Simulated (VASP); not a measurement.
# In2SbAs (R3m) in VASP: single point with PBEsol

Aim: the single point of In2SbAs with PBEsol.

Program: VASP 6.6.1. These are calculated values, not measurements. Logs are shortened: lines on timing, memory, paths and dates and some standing lists are left out, and cuts for length are marked.

## Step 1: The cell of the first run

Symmetry: R3m, No. 160, trigonal system. The conventional cell has a = 4.599 Å, b = 4.599 Å, c = 22.496 Å, α = 90.00°, β = 90.00°, γ = 120.00°. Sb (site symmetry 3m) has 4 In at 2.86 to 2.91 Å within 3.8 Å. In (site symmetry 3m) has 3 As at 2.78 Å and 1 Sb at 2.91 Å within 3.7 Å. Within 3.6 Å of In (site symmetry 3m) lie 1 As at 2.71 Å and 3 Sb at 2.86 Å. Within 3.6 Å of As (site symmetry 3m) lie 4 In at 2.71 to 2.78 Å.

## Step 2: Single point, PBEsol (34.35 Å³/atom)

File INCAR:

```
SYSTEM = In2SbAs
  PREC = Accurate
  ENCUT = 500
  EDIFF = 1E-6
  ISMEAR = -1
  SIGMA = 0.05
  LREAL = .False.
  LASPH = .True.
  NELM = 120
  ALGO = Normal
  ISIF = 2
  LWAVE = .False.
  LCHARG = .False.
  GGA = PS
  NBANDS = 26
  GGA_COMPAT = .False.
```

File KPOINTS:

```
Automatic mesh
0
Gamma
  7 7 7
  0 0 0
```

File POSCAR:

```
In2SbAs
1.0
    2.2997026867      1.3277339653      7.4987681788
   -2.2997026867      1.3277339653      7.4987681788
    0.0000000000     -2.6554679305      7.4987681788
Sb In As
1 2 1
Direct
    0.6246910000      0.6246910000      0.6246910000
    0.4951330000      0.4951330000      0.4951330000
    0.0049110000      0.0049110000      0.0049110000
    0.1252650000      0.1252650000      0.1252650000
```

Potentials or basis: VASP PAW PBE potentials, release 64 (Sb, In_d, As).

Launch:

```console
$ cat potpaw_PBE.64/Sb/POTCAR potpaw_PBE.64/In_d/POTCAR potpaw_PBE.64/As/POTCAR > POTCAR
$ mpirun -np 1 vasp_std > vasp.out
```

OUTCAR:

```text
SYSTEM = In2SbAs
   PREC = Accurate
   ENCUT = 500
   EDIFF = 1E-6
   ISMEAR = -1
   LREAL = .False.
   LASPH = .True.
   NELM = 120
   ISIF = 2
   GGA = PS

 ion  position               nearest neighbor table
   1  0.625  0.625  0.625-   3 2.86   3 2.86   3 2.86   2 2.91
   2  0.495  0.495  0.495-   4 2.78   4 2.78   4 2.78   1 2.91
   3  0.005  0.005  0.005-   4 2.71   1 2.86   1 2.86   1 2.86
   4  0.125  0.125  0.125-   3 2.71   2 2.78   2 2.78   2 2.78

  LATTYP: Found a trigonal (rhomboedric) cell.
 ALAT       =     7.9550634271
 COS(alpha) =     0.8328578103

  Lattice vectors:

 A1 = (   2.2997026867,   1.3277339653,   7.4987681788)
 A2 = (  -2.2997026867,   1.3277339653,   7.4987681788)
 A3 = (   0.0000000000,  -2.6554679305,   7.4987681788)

Analysis of symmetry for initial positions (statically):
=====================================================================
 Subroutine PRICEL returns:
 Original cell was already a primitive cell.

 Routine SETGRP: Setting up the symmetry group for a
 trigonal (rhombohedral) supercell.

 Subroutine GETGRP returns: Found  6 space group operations
 (whereof  6 operations were pure point group operations)
 out of a pool of 12 trial point group operations.

The static configuration has the point symmetry C_3v.

Analysis of symmetry for dynamics (positions and initial velocities):
=====================================================================
 Subroutine PRICEL returns:
 Original cell was already a primitive cell.

 Routine SETGRP: Setting up the symmetry group for a
 trigonal (rhombohedral) supercell.

 Subroutine GETGRP returns: Found  6 space group operations
 (whereof  6 operations were pure point group operations)
 out of a pool of 12 trial point group operations.

The dynamic configuration has the point symmetry C_3v.

 Subroutine INISYM returns: Found  6 space group operations
 (whereof  6 operations are pure point group operations),
 and found     1 'primitive' translations

----------------------------------------------------------------------------------------

                                     Primitive cell

  volume of cell :     137.3801

  direct lattice vectors                    reciprocal lattice vectors
     2.299702687  1.327733965  7.498768179     0.217419409  0.125527155  0.044451745
[... 81 lines left out ...]
   PREC   = accura    normal or accurate (medium, high low for compatibility)
   ISTART =      0    job   : 0-new  1-cont  2-samecut
   ICHARG =      2    charge: 1-file 2-atom 10-const
   ISPIN  =      1    spin polarized calculation?
   LNONCOLLINEAR =      F non collinear calculations
   LSORBIT =      F    spin-orbit coupling
   LASPH  =      T    aspherical Exc in radial PAW
   ENCUT  =  500.0 eV  36.75 Ry    6.06 a.u.  14.50 14.50 14.50*2*pi/ulx,y,z
   NELM   =    120;   NELMIN=  2; NELMDL= -5     # of ELM steps
   EDIFF  = 0.1E-05   stopping-criterion for ELM
   LREAL  =      F    real-space projection
   EDIFFG = 0.1E-04   stopping-criterion for IOM
   NSW    =      0    number of steps for IOM
   IBRION =     -1    ionic relax: 0-MD 1-quasi-New 2-CG
   NFREE  =      0    steps in history (QN), initial steepest desc. (CG)
   ISIF   =      2    stress and relaxation
   ISYM   =      2    0-nonsym 1-usesym 2-fastsym
   POTIM  = 0.5000    time-step for ionic-motion
   TEBEG  =    0.0;   TEEND  =   0.0 temperature during run
   PSTRESS=    0.0 pullay stress
   NELECT =      36.0000    total number of electrons
   NUPDOWN=      -1.0000    fix difference up-down
   EMIN   =  10.00;   EMAX   =-10.00  energy-range for DOS
   EFERMI =   0.00;   METHOD = LEGACY
   ISMEAR =    -1;   SIGMA  =   0.05  broadening in eV -4-tet -1-fermi 0-gaus
   EFERMI_NEDOS =   21; number of points for ismear=-14 and -15
   IALGO  =     38    algorithm
   IMIX   =      4    mixing-type and parameters
     AMIX     =   0.40;   BMIX     =  1.00
     AMIX_MAG =   1.60;   BMIX_MAG =  1.00
  volume/ion in A,a.u.               =      34.35       231.77
  Fermi-wavevector in a.u.,A,eV,Ry     =   1.047613  1.979702 14.932308  1.097494
  Thomas-Fermi vector in A             =   2.182501
   LORBIT       =      0    0 simple, 1 ext, 2 COOP (PROOUT), +10 PAW based schemes
   GGA     = PS    functional components
   LHFCALC =     F    Hartree Fock is set to
   AEXX    =    0.0000 exact exchange contribution
   IVDW    =     0    specifies the selected vdW correction
   LEPSILON=     F    determine dielectric tensor
   LRPA    =     F    only Hartree local field effects (RPA)
 non-spin polarized calculation
  energy-cutoff  :      500.00
  volume of cell :      137.38
 maximum number of plane-waves:      3525
 NGX is ok and might be reduce to    60
   NGX = 29   NGY = 29   NGZ = 29

 number of electron      36.0000002 magnetization

 Free energy of the ion-electron system (eV)
  ---------------------------------------------------
  ext. energy  EPLUGINS =         0.00000000
  ---------------------------------------------------
  free energy    TOTEN  =       -15.94681566 eV

  energy without entropy =      -15.94390704  energy(sigma->0) =      -15.94536135

 E-fermi :   3.7623     XC(G=0):  -8.6018

 val. band max:        3.7416457621   @ k =   0.1429   0.1429   0.1429
 cond. band min:       3.7909939247   @ k =   0.0000   0.0000   0.0000
 fundamental gap:      0.0493481626
 Fermi energy:         3.7622607796

 k-point     1 :       0.0000    0.0000    0.0000
  band No.  band energies     occupation
      1     -10.7449      2.00000
      2     -10.6979      2.00000
      3     -10.6979      2.00000
      4     -10.6442      2.00000
      5     -10.6442      2.00000
      6     -10.5524      2.00000
[... 685 lines left out ...]
     25       8.5045      0.00000
     26       9.5549      0.00000

 [... further k-points ...]
[... 5 lines left out ...]
  --------------------------------------------------------------------------------------
  -------------------------------------------------------------------------------------
  Total       -2.9880540     -2.9880540     -2.9447930      0.0000000     -0.0000000     -0.0000000
  in kB      -34.8477776    -34.8477776    -34.3432521      0.0000000     -0.0000000     -0.0000000
  external PRESSURE =     -34.6796024 kB  Pullay stress =       0.0000000 kB

 VOLUME and BASIS-vectors are now :
 -----------------------------------------------------------------------------
  energy-cutoff  :      500.00
  volume of cell :      137.38
      direct lattice vectors                 reciprocal lattice vectors
     2.299702687  1.327733965  7.498768179     0.217419409  0.125527155  0.044451745
    -2.299702687  1.327733965  7.498768179    -0.217419409  0.125527155  0.044451745
     0.000000000 -2.655467930  7.498768179     0.000000000 -0.251054309  0.044451745

 POSITION                                       TOTAL-FORCE (eV/Angst)
 -----------------------------------------------------------------------------------
      0.00000      0.00000     14.05324         0.000000      0.000000      0.029991
      0.00000      0.00000     11.13866         0.000000      0.000000      0.033045
      0.00000      0.00000      0.11048         0.000000     -0.000000     -0.023786
      0.00000      0.00000      2.81800         0.000000     -0.000000     -0.039250
 -----------------------------------------------------------------------------------
    total drift:                               -0.000000     -0.000000     -0.000040

  FREE ENERGIE OF THE ION-ELECTRON SYSTEM (eV)
  ---------------------------------------------------
  free  energy   TOTEN  =       -15.9468156619 eV

  energy  without entropy=      -15.9439070422  energy(sigma->0) =      -15.94536135
```

stdout:

```text
POSCAR found type information on POSCAR SbInAs
 POSCAR found :  3 types and       4 ions
 scaLAPACK will be used
 -----------------------------------------------------------------------------
|                                                                             |
|                                                                             |
|     You enforced a specific xc type in the INCAR file but a different       |
|     I HOPE YOU KNOW WHAT YOU ARE DOING!                                     |
|                                                                             |
 -----------------------------------------------------------------------------

 LDA part: xc-table for (Slater+PW92), standard interpolation
 POSCAR, INCAR and KPOINTS ok, starting setup
 FFT: planning ... GRIDC
 FFT: planning ... GRID_SOFT
 FFT: planning ... GRID
 WAVECAR not read
 entering main loop
```

Run time: 6.1 min. Hardware: 1 thread of Intel Xeon Platinum 8375C at 2.90GHz (Ice Lake), shared host; peak memory 0.57 GiB.

Results:

* Free energy: -15.9468 eV
* Pressure: -3.5 GPa
* Largest force: 0.039 eV/Å
* Band gap on the k mesh: zero (bands 18 and 19 overlap by 0.05 eV)

Forces on the atoms (eV/Å):
```
Sb   0.000  0.000  0.030
In   0.000  0.000  0.033
In   0.000  0.000 -0.024
As   0.000  0.000 -0.039
```

Caveat: the cell stands under tension; semilocal functionals underestimate gaps, and a narrow one can read as zero; the PAW data sets were made with another functional, which shifts forces and pressure a little; spin-orbit coupling is left out, which moves the levels of the heavy elements.

The gap in the log of VASP goes by the Fermi energy; the results here count the filled bands.